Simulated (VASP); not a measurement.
# CsAg2 in VASP: further runs

The runs below take CsAg2 through single point, relaxation of cell and atoms, with PBE.

Program: VASP 6.6.1. These are calculated values, not measurements. Logs are shortened: lines on timing, memory, paths and dates and some standing lists are left out, and cuts for length are marked.

## (1) The cell of the first run

It takes space group P6/mmm (No. 191, hexagonal). The conventional cell has a = 4.852 Å, b = 4.852 Å, c = 5.457 Å, α = 90.00°, β = 90.00°, γ = 120.00°. Within 5.1 Å of Cs (site symmetry 6/mmm) lie 12 Ag at 3.91 Å and 6 Cs at 4.85 Å. Ag (site symmetry -6m2) has 3 Ag at 2.80 Å within 3.7 Å.

## (2) Single point, PBE

INCAR reads:

```
SYSTEM = CsAg2
PREC = Accurate
ENCUT = 520
EDIFF = 1E-6
ISMEAR = 0
SIGMA = 0.2
LREAL = .FALSE.
LASPH = .TRUE.
NELM = 100
ALGO = Fast
ISIF = 2
LWAVE = .FALSE.
LCHARG = .TRUE.
GGA = PE
LELF = .TRUE.
LVHAR = .TRUE.
NBANDS = 40
```

KPOINTS reads:

```
regular mesh
0
G
  6 6 2
  0 0 0
```

POSCAR reads:

```
CsAg2
1.0
    4.8522243964      0.0000000000      0.0000000000
   -2.4261121982      4.2021495921      0.0000000000
    0.0000000000      0.0000000000     10.9144928632
Cs Ag
2 4
Direct
    1.0000000000      0.0000000000      0.2500000000
    1.0000000000      0.0000000000      0.7500000000
    0.3333333333      0.6666666667      0.0000000000
    0.3333333333      0.6666666667      0.5000000000
    0.6666666667      0.3333333333      0.5000000000
    0.6666666667      0.3333333333      1.0000000000
```

Potentials or basis: VASP PAW PBE potentials, release 64 (Cs_sv, Ag).

The run is started by

```console
cat potpaw_PBE.64/Cs_sv/POTCAR potpaw_PBE.64/Ag/POTCAR > POTCAR
mpirun -np 1 vasp_std > vasp.out
```

OUTCAR:

```text
SYSTEM = CsAg2
   PREC = Accurate
   ENCUT = 520
   EDIFF = 1E-6
   ISMEAR = 0
   LREAL = .FALSE.
   LASPH = .TRUE.
   NELM = 100
   ISIF = 2
   GGA = PE

 ion  position               nearest neighbor table
   1  0.000  0.000  0.250-
   2  0.000  0.000  0.750-
   3  0.333  0.667  0.000-   6 2.80   6 2.80   6 2.80
   4  0.333  0.667  0.500-   5 2.80   5 2.80   5 2.80
   5  0.667  0.333  0.500-   4 2.80   4 2.80   4 2.80
   6  0.667  0.333  0.000-   3 2.80   3 2.80   3 2.80

  LATTYP: Found a hexagonal cell.
 ALAT       =     4.8522243964
 C/A-ratio  =     2.2493792479

  Lattice vectors:

 A1 = (   4.8522243964,   0.0000000000,   0.0000000000)
 A2 = (  -2.4261121982,   4.2021495921,   0.0000000000)
 A3 = (   0.0000000000,   0.0000000000,  10.9144928632)

Analysis of symmetry for initial positions (statically):
=====================================================================
 Subroutine PRICEL returns following result:

  LATTYP: Found a hexagonal cell.
 ALAT       =     4.8522243964
 C/A-ratio  =     1.1246896239

  Lattice vectors:

 A1 = (   4.8522243964,   0.0000000000,   0.0000000000)
 A2 = (  -2.4261121982,   4.2021495921,   0.0000000000)
 A3 = (   0.0000000000,   0.0000000000,   5.4572464316)

   2 primitive cells build up your supercell.

 Routine SETGRP: Setting up the symmetry group for a
 hexagonal supercell.

 Subroutine GETGRP returns: Found 24 space group operations
 (whereof 24 operations were pure point group operations)
 out of a pool of 24 trial point group operations.

The static configuration has the point symmetry D_6h.

Analysis of symmetry for dynamics (positions and initial velocities):
=====================================================================
 Subroutine PRICEL returns following result:

  LATTYP: Found a hexagonal cell.
 ALAT       =     4.8522243964
 C/A-ratio  =     1.1246896239

  Lattice vectors:

 A1 = (   4.8522243964,   0.0000000000,   0.0000000000)
 A2 = (  -2.4261121982,   4.2021495921,   0.0000000000)
 A3 = (   0.0000000000,   0.0000000000,   5.4572464316)

   2 primitive cells build up your supercell.

 Routine SETGRP: Setting up the symmetry group for a
 hexagonal supercell.

 Subroutine GETGRP returns: Found 24 space group operations
 (whereof 24 operations were pure point group operations)
 out of a pool of 24 trial point group operations.

The dynamic configuration has the point symmetry D_6h.

 Subroutine INISYM returns: Found 24 space group operations
 (whereof 24 operations are pure point group operations),
 and found     2 'primitive' translations

----------------------------------------------------------------------------------------

                                     Primitive cell

  volume of cell :     111.2720

  direct lattice vectors                    reciprocal lattice vectors
     4.852224396  0.000000000  0.000000000     0.206091046  0.118986721  0.000000000
    -2.426112198  4.202149592  0.000000000     0.000000000  0.237973441  0.000000000
     0.000000000  0.000000000  5.457246432     0.000000000  0.000000000  0.183242595

  length of vectors
     4.852224396  4.852224396  5.457246432     0.237973441  0.237973441  0.183242595

  position of ions in fractional coordinates (direct lattice)
     0.000000000  0.000000000  0.500000000
     0.333333333  0.666666667  0.000000000
     0.666666667  0.333333333  1.000000000

  ion indices of the primitive-cell ions
   primitive index   ion index
                 1           1
                 2           3
                 3           5

----------------------------------------------------------------------------------------

 KPOINTS: regular mesh

Automatic generation of k-mesh.
 Grid dimensions read from file:
 generate k-points for:    6    6    2

 Generating k-lattice:

  Cartesian coordinates                     Fractional coordinates (reciprocal lattice)
     0.034348508  0.019831120  0.000000000     0.166666667  0.000000000  0.000000000
     0.000000000  0.039662240  0.000000000     0.000000000  0.166666667  0.000000000
     0.000000000  0.000000000  0.045810649     0.000000000  0.000000000  0.500000000

  Length of vectors
     0.039662240  0.039662240  0.045810649

  Shift w.r.t. Gamma in fractional coordinates (k-lattice)
     0.000000000  0.000000000  0.000000000

 Subroutine IBZKPT returns following result:
 ===========================================

 Found     14 irreducible k-points:

 Following reciprocal coordinates:
            Coordinates               Weight
  0.000000  0.000000  0.000000      1.000000
  0.166667 -0.000000  0.000000      6.000000
  0.333333  0.000000  0.000000      6.000000
  0.500000 -0.000000  0.000000      3.000000
  0.166667  0.166667  0.000000      6.000000
  0.333333  0.166667  0.000000     12.000000
  0.333333  0.333333  0.000000      2.000000
  0.000000  0.000000  0.500000      1.000000
  0.166667 -0.000000  0.500000      6.000000
  0.333333  0.000000  0.500000      6.000000
[... 46 lines left out ...]
   LORBIT       =      0    0 simple, 1 ext, 2 COOP (PROOUT), +10 PAW based schemes
   GGA     = PE    functional components
   LHFCALC =     F    Hartree Fock is set to
   AEXX    =    0.0000 exact exchange contribution
   IVDW    =     0    specifies the selected vdW correction
   LEPSILON=     F    determine dielectric tensor
   LRPA    =     F    only Hartree local field effects (RPA)
 non-spin polarized calculation
 RMM-DIIS sequential band-by-band and
 Gauss-broadening in eV      SIGMA  =   0.20
  energy-cutoff  :      520.00
  volume of cell :      222.54
 maximum number of plane-waves:      6042
   NGX = 19   NGY = 19   NGZ = 41

 number of electron      62.0000020 magnetization

 Free energy of the ion-electron system (eV)
  ---------------------------------------------------
  ext. energy  EPLUGINS =         0.00000000
  ---------------------------------------------------
  free energy    TOTEN  =       -12.13711649 eV

  energy without entropy =      -12.11969153  energy(sigma->0) =      -12.12840401

 E-fermi :   2.7266     XC(G=0):  -8.3566

 val. band max:        2.6845978879   @ k =   0.1667  -0.0000   0.0000
 cond. band min:       3.0866716204   @ k =   0.3333   0.0000   0.5000
 fundamental gap:      0.4020737324
 Fermi energy:         2.7266430869

 k-point     1 :       0.0000    0.0000    0.0000
  band No.  band energies     occupation
      1     -19.6029      2.00000
      2     -19.5997      2.00000
      3      -6.5560      2.00000
      4      -6.3817      2.00000
      5      -6.3545      2.00000
      6      -6.3545      2.00000
[... 32 lines left out ...]
     39       7.5734      0.00000
     40       7.5906      0.00000

 k-point     2 :       0.1667   -0.0000    0.0000
  band No.  band energies     occupation
      1     -19.5973      2.00000
      2     -19.5944      2.00000
      3      -6.5233      2.00000
      4      -6.4567      2.00000
      5      -6.4390      2.00000
      6      -6.3740      2.00000
[... 32 lines left out ...]
     39       7.3409      0.00000
     40       7.7395      0.00000

 k-point     3 :       0.3333    0.0000    0.0000
  band No.  band energies     occupation
      1     -19.5862      2.00000
      2     -19.5837      2.00000
      3      -6.6452      2.00000
      4      -6.6117      2.00000
      5      -6.4585      2.00000
      6      -6.4145      2.00000
[... 32 lines left out ...]
     39       7.6047      0.00000
     40       8.3212      0.00000

 k-point     4 :       0.5000   -0.0000    0.0000
  band No.  band energies     occupation
      1     -19.5806      2.00000
      2     -19.5783      2.00000
      3      -6.7328      2.00000
      4      -6.6937      2.00000
      5      -6.4362      2.00000
      6      -6.4315      2.00000
[... 32 lines left out ...]
     39       7.9551      0.00000
     40       8.4875      0.00000
[... 342 lines left out ...]
     39       7.0420      0.00000
     40       7.0420      0.00000

 k-point    13 :       0.3333    0.1667    0.5000
  band No.  band energies     occupation
      1     -19.5795      2.00000
      2     -19.5795      2.00000
      3      -6.6686      2.00000
      4      -6.6686      2.00000
      5      -6.4835      2.00000
      6      -6.4835      2.00000
[... 32 lines left out ...]
     39       7.8652      0.00000
     40       7.8652      0.00000

 k-point    14 :       0.3333    0.3333    0.5000
  band No.  band energies     occupation
      1     -19.5767      2.00000
      2     -19.5767      2.00000
      3      -6.6044      2.00000
      4      -6.6044      2.00000
      5      -6.6044      2.00000
      6      -6.6044      2.00000
[... 32 lines left out ...]
     39       8.3867      0.00000
     40       8.4090      0.00000

------------------------ aborting loop because EDIFF is reached ----------------------------------------

  FORCE on cell =-STRESS in cart. coord.  units (eV):
  Direction    XX          YY          ZZ          XY          YZ          ZX
  --------------------------------------------------------------------------------------
  -------------------------------------------------------------------------------------
  Total       -0.0031335     -0.0031335     -0.0322114      0.0000000      0.0000000      0.0000000
  in kB       -0.0225589     -0.0225589     -0.2319022      0.0000000      0.0000000      0.0000000
  external PRESSURE =      -0.0923400 kB  Pullay stress =       0.0000000 kB

 VOLUME and BASIS-vectors are now :
 -----------------------------------------------------------------------------
  energy-cutoff  :      520.00
  volume of cell :      222.54
      direct lattice vectors                 reciprocal lattice vectors
     4.852224396  0.000000000  0.000000000     0.206091046  0.118986721  0.000000000
    -2.426112198  4.202149592  0.000000000     0.000000000  0.237973441  0.000000000
     0.000000000  0.000000000 10.914492863     0.000000000  0.000000000  0.091621298

 POSITION                                       TOTAL-FORCE (eV/Angst)
 -----------------------------------------------------------------------------------
      0.00000      0.00000      2.72862         0.000000     -0.000000      0.000000
      0.00000      0.00000      8.18587         0.000000     -0.000000      0.000000
     -0.00000      2.80143      0.00000         0.000000     -0.000000      0.000000
     -0.00000      2.80143      5.45725        -0.000000     -0.000000      0.000000
      2.42611      1.40072      5.45725        -0.000000      0.000000      0.000000
      2.42611      1.40072      0.00000        -0.000000      0.000000     -0.000000
 -----------------------------------------------------------------------------------
    total drift:                                0.000000      0.000000      0.000000

  FREE ENERGIE OF THE ION-ELECTRON SYSTEM (eV)
  ---------------------------------------------------
  free  energy   TOTEN  =       -12.1371164882 eV

  energy  without entropy=      -12.1196915273  energy(sigma->0) =      -12.12840401
```

It took 1.8 min on 1 thread of Oxide Virtual Turin-like, shared host; peak memory 0.34 GiB.

Results:

| Quantity | Value |
| --- | --- |
| Free energy | -12.1371 eV |
| Pressure | 0.0 GPa |
| Band gap on the k mesh | zero (bands 31 and 32 overlap by 2.07 eV) |

Caveat: spin-orbit coupling is left out, which moves the levels of the heavy elements.

## (3) Relaxation of cell and atoms, PBE

INCAR reads:

```
SYSTEM = CsAg2
PREC = Accurate
ENCUT = 600
EDIFF = 1E-7
ISMEAR = 0
SIGMA = 0.1
LREAL = .False.
LASPH = .True.
NELM = 80
ALGO = Fast
ISIF = 3
LWAVE = .False.
LCHARG = .False.
GGA = PE
IBRION = 2
NSW = 90
EDIFFG = -0.04
```

KPOINTS reads:

```
Automatic mesh
0
Gamma
  6 6 4
  0 0 0
```

POSCAR reads:

```
CsAg2
1.0
    5.6314628800      0.0000000000      0.0000000000
   -2.8157314400      4.8769899200      0.0000000000
    0.0000000000      0.0000000000      4.1403588300
Cs Ag
1 2
Direct
    0.0000000000      0.0000000000      0.5000000000
    0.3333333300      0.6666666700      0.0000000000
    0.6666666700      0.3333333300      0.0000000000
```

Potentials or basis: VASP PAW PBE potentials, release 64 (Cs_sv, Ag).

The run is started by

```console
cat potpaw_PBE.64/Cs_sv/POTCAR potpaw_PBE.64/Ag/POTCAR > POTCAR
mpirun -np 1 vasp_std > vasp.out
```

Run time: 8.9 min. Hardware: 1 thread of Oxide Virtual Turin-like, shared host; peak memory 0.29 GiB.

The run converged. Its results:

| Item | Value |
| --- | --- |
| Free energy | -6.0593 eV |
| Relaxed volume | 36.93 Å³/atom |
| Relaxed cell | a = 4.851 Å, b = 4.851 Å, c = 5.435 Å, α = 90.00°, β = 90.00°, γ = 120.00° |
| Space group after relaxing (to 0.1 Å) | P6/mmm (No. 191) |
| Energy gained by relaxing | 174.5 meV/atom |
| Ionic steps | 10 |
| Pressure after relaxing | 0.0 GPa |
| Band gap on the k mesh | zero (an odd number of electrons rules out a gap without spin polarisation) |

Stress tensor (GPa, compression positive):
```
 0.07  0.00  0.00
 0.00  0.07  0.00
 0.00  0.00 -0.04
```

The path:
```tsv
step	energy change (eV)	largest force (eV/Å)	pressure (GPa)	volume (Å³)
1	0.0000	0.0000	-1.25	113.71
2	-0.0871	0.0000	-0.72	108.86
3	-0.1996	0.0000	2.39	94.60
4	-0.2049	0.0000	1.51	97.33
5	-0.2787	0.0000	1.58	98.11
6	-0.4336	0.0000	2.06	99.41
7	0.0511	0.0000	6.11	97.74
8	-0.4477	0.0000	2.35	99.51
9	-0.5229	0.0000	-0.13	111.87
10	-0.5234	0.0000	0.03	110.78
```

Final structure:
```xyz
3
Lattice="4.8515 0.0000 0.0000 -2.4257 4.2015 0.0000 0.0000 0.0000 5.4347" Properties=species:S:1:pos:R:3 pbc="T T T"
Cs    0.0000    0.0000    2.7173
Ag    0.0000    2.8010    0.0000
Ag    2.4257    1.4005    0.0000
```

Levels at points of the mesh, in eV from the Fermi level:
| k point | band 13 | band 14 | band 15 | band 16 | band 17 | band 18 | band 19 |
| --- | --- | --- | --- | --- | --- | --- | --- |
| (0.00, 0.00, 0.00) | -3.37 | -3.36 | -3.36 | 2.48 | 3.10 | 3.10 | 5.21 |
| (0.50, 0.00, 0.00) | -3.19 | -2.95 | -1.30 | -1.14 | 2.11 | 2.84 | 2.98 |
| (0.00, 0.00, 0.50) | -3.32 | -3.32 | -2.66 | -0.47 | 4.82 | 4.82 | 4.90 |
| (0.50, 0.00, 0.50) | -3.23 | -2.95 | -1.54 | -0.29 | 1.53 | 2.04 | 2.46 |

Caveat: the k points lie up to 0.29 Å⁻¹ apart in the final cell, too coarse for converged energies and pressures of a metal; a cell axis changed by over 15 % at a fixed basis, so the end point is rough; spin-orbit coupling is left out, which moves the levels of the heavy elements.

## (4) Single point, PBE

INCAR reads:

```
  PREC = Accurate
  ENCUT = 520
  EDIFF = 1E-6
  ISMEAR = 0
  SIGMA = 0.1
  LREAL = False
  LASPH = True
  NELM = 60
  ALGO = Fast
  ISIF = 2
  LWAVE = False
  LCHARG = False
  GGA = PE
  NBANDS = 22
```

KPOINTS reads:

```
Automatic mesh
0
Gamma
  12 12 10
```

POSCAR reads:

```
CsAg2
1.0
    4.8522243964      0.0000000000      0.0000000000
   -2.4261121982      4.2021495921      0.0000000000
    0.0000000000      0.0000000000      5.4572464316
Cs Ag
1 2
Direct
    0.0000000000      0.0000000000      0.5000000000
    0.3333333333      0.6666666667      0.0000000000
    0.6666666667      0.3333333333      0.0000000000
```

The run is started by

```console
cat potpaw_PBE.64/Cs_sv/POTCAR potpaw_PBE.64/Ag/POTCAR > POTCAR
mpirun -np 1 vasp_std > vasp.out
```

Run time: 3.2 min. Hardware: 1 thread of Oxide Virtual Turin-like, shared host; peak memory 0.37 GiB.

Results (log left out):

| Quantity | Value |
| --- | --- |
| Free energy | -6.0526 eV |
| Pressure | 0.0 GPa |
| Band gap on the k mesh | zero (an odd number of electrons rules out a gap without spin polarisation) |

Levels at points of the mesh, in eV from the Fermi level:
```tsv
k point	band 12	band 13	band 14	band 15	band 16	band 17	band 18	band 19	band 20	band 21
(0.00, 0.00, 0.00)	-3.77	-3.52	-3.51	-3.51	2.31	2.31	2.97	2.97	5.07	5.66
(0.50, 0.00, 0.00)	-3.37	-3.33	-3.10	-1.45	-1.29	1.95	2.68	2.83	5.12	5.36
(0.00, 0.00, 0.50)	-3.48	-3.46	-3.46	-2.82	-0.61	4.16	4.16	4.66	4.68	4.76
(0.50, 0.00, 0.50)	-3.42	-3.38	-3.10	-1.68	-0.45	1.39	1.91	2.31	5.72	5.73
```

Caveat: spin-orbit coupling is left out, which moves the levels of the heavy elements.

## (5) Single point, PBE

INCAR reads:

```
PREC = Accurate
ENCUT = 520
EDIFF = 1E-6
ISMEAR = 0
SIGMA = 0.2
LREAL = F
LASPH = T
NELM = 100
ALGO = Fast
ISIF = 2
LWAVE = F
LCHARG = T
GGA = PE
LELF = T
LVHAR = T
NBANDS = 40
```

KPOINTS reads:

```
Automatic mesh
0
Gamma
  6 6 2
```

POSCAR reads:

```
CsAg2
1.0
    4.8464513746      0.0005819261      0.0040193039
   -2.4227683108      4.2052487827     -0.0018902638
    0.0092006680      0.0001626261     10.9018480158
Cs Ag
2 4
Direct
    0.9992168884     -0.0014620363      0.2500998150
    1.0015974492      0.0018943182      0.7500261251
    0.3335301985      0.6677725211     -0.0000373465
    0.3331040497      0.6661043624      0.4999269021
    0.6660976112      0.3320663097      0.4999783751
    0.6664538030      0.3336245248      1.0000061291
```

The run is started by

```console
cat potpaw_PBE.64/Cs_sv/POTCAR potpaw_PBE.64/Ag/POTCAR > POTCAR
mpirun -np 1 vasp_std > vasp.out
```

Run time: 4.8 min. Hardware: 1 thread of Oxide Virtual Turin-like, shared host; peak memory 0.46 GiB.

It converged, with:

```
Free energy            : -12.1370 eV
Pressure               : 0.0 GPa
Largest force          : 0.007 eV/Å
Band gap on the k mesh : zero (bands 31 and 32 overlap by 2.07 eV)
```

Forces on the atoms (eV/Å):
```
Cs   0.000  0.004 -0.002
Cs  -0.003 -0.006 -0.001
Ag   0.000 -0.004  0.001
Ag   0.000 -0.001  0.001
Ag   0.001  0.004  0.000
Ag   0.002  0.003  0.000
```

Levels at points of the mesh, in eV from the Fermi level:
| k point | band 27 | band 28 | band 29 | band 30 | band 31 | band 32 | band 33 | band 34 | band 35 | band 36 |
| --- | --- | --- | --- | --- | --- | --- | --- | --- | --- | --- |
| (0.00, 0.00, 0.00) | -3.37 | -3.36 | -3.36 | -2.71 | -0.51 | 2.42 | 2.42 | 3.06 | 3.08 | 4.25 |
| (0.50, 0.00, 0.00) | -2.99 | -2.99 | -1.57 | -1.34 | -1.18 | -0.34 | 1.49 | 2.00 | 2.06 | 2.42 |
| (0.00, 0.50, 0.00) | -2.99 | -2.99 | -1.58 | -1.35 | -1.19 | -0.34 | 1.49 | 2.02 | 2.06 | 2.41 |
| (0.50, 0.50, 0.00) | -2.99 | -2.99 | -1.57 | -1.34 | -1.18 | -0.34 | 1.49 | 2.00 | 2.06 | 2.42 |
| (0.00, 0.00, 0.50) | -3.38 | -3.38 | -3.29 | -3.29 | 0.60 | 0.60 | 3.44 | 3.44 | 3.46 | 3.46 |
| (0.50, 0.00, 0.50) | -2.99 | -2.99 | -1.40 | -1.40 | -0.92 | -0.92 | 2.26 | 2.26 | 2.28 | 2.29 |
| (0.00, 0.50, 0.50) | -2.99 | -2.99 | -1.40 | -1.40 | -0.92 | -0.92 | 2.26 | 2.26 | 2.29 | 2.29 |
| (0.50, 0.50, 0.50) | -2.99 | -2.99 | -1.40 | -1.39 | -0.92 | -0.92 | 2.26 | 2.26 | 2.28 | 2.28 |

Caveat: spin-orbit coupling is left out, which moves the levels of the heavy elements.

## (6) Summary

```csv
task,cell,k mesh,cutoff (eV),smearing,gap on the mesh (eV),pressure (GPa)
single point,"a = 4.852, b = 4.852, c = 10.914 Å, angles 90.0, 90.0, 120.0°, 6 atoms, atomic positions A",6 × 6 × 2,520,gaussian 0.2 eV,none,0.0
relaxation of cell and atoms,"relaxed from a = 5.631, b = 5.631, c = 4.140 Å, angles 90.0, 90.0, 120.0°, 3 atoms, atomic positions B",6 × 6 × 4,600,gaussian 0.1 eV,none,0.0
single point,"a = 4.852, b = 4.852, c = 5.457 Å, angles 90.0, 90.0, 120.0°, 3 atoms, atomic positions B",12 × 12 × 10,520,gaussian 0.1 eV,none,0.0
single point,"a = 4.846, b = 4.853, c = 10.902 Å, angles 90.0, 89.9, 119.9°, 6 atoms, atomic positions C",6 × 6 × 2,520,gaussian 0.2 eV,none,0.0
```

Alike in all rows: level PBE; potentials or basis VASP PAW PBE potentials, release 64 (Cs_sv, Ag); no spin polarisation.

Caveats: some runs use coarse meshes; spin-orbit coupling is left out, which moves the levels of the heavy elements; a cell axis changed by over 15 % at a fixed basis, so the end point is rough (at least some runs).

Total energies depend on the potentials used, so only differences within one code and one set of settings carry meaning.

The gap in the log of VASP goes by the Fermi energy; the results here count the filled bands.